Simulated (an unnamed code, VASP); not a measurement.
## In: VASP beside the unnamed code

```
In
1.0
     3.09834    0.00000    0.00000
     0.00000    3.09834    0.00000
     0.00000    0.00000    3.09834
In
1
Cartesian
  0.0000 0.0000 0.0000
```

Alike in both runs: functional PBE; k mesh 13 × 13 × 13; occupations fermi-dirac, width 0.05 eV; no spin polarisation.

The unnamed code relaxed the structure, and its values are those at the end. VASP's run is a single point on that final structure, the one shown.

```csv
,VASP,unnamed code
version,VASP 6.6.1,unnamed code
potentials or method,"VASP PAW PBE potentials, release 64 (In_d), cutoff 520 eV","all-electron LAPW, non-relativistic"
```

```csv
,VASP,unnamed code,unnamed code less VASP
pressure (GPa),-0.1,0.0,+0.16
```

The unnamed code ran all-electron here, and VASP with PAW potentials.

Time and hardware:

|  | VASP | unnamed code |
| --- | --- | --- |
| wall time | not given | 18 s |
| run on | 1 core | 1 thread |
| processor | AMD EPYC 9R45 (Zen 5) | Arm Neoverse V1 |
| launch command | `mpirun -np 1 vasp_std > vasp.out` | `dft run input.yaml --threads 1 --pin off --max-ram 3072MiB --backend cpu --events-out ev --progress --plain --runs-dir out` |

Each time is that of a single run on a shared host, so it is rough. The unnamed code's time covers its whole relaxation, of 3 steps. The unnamed code was a development build.
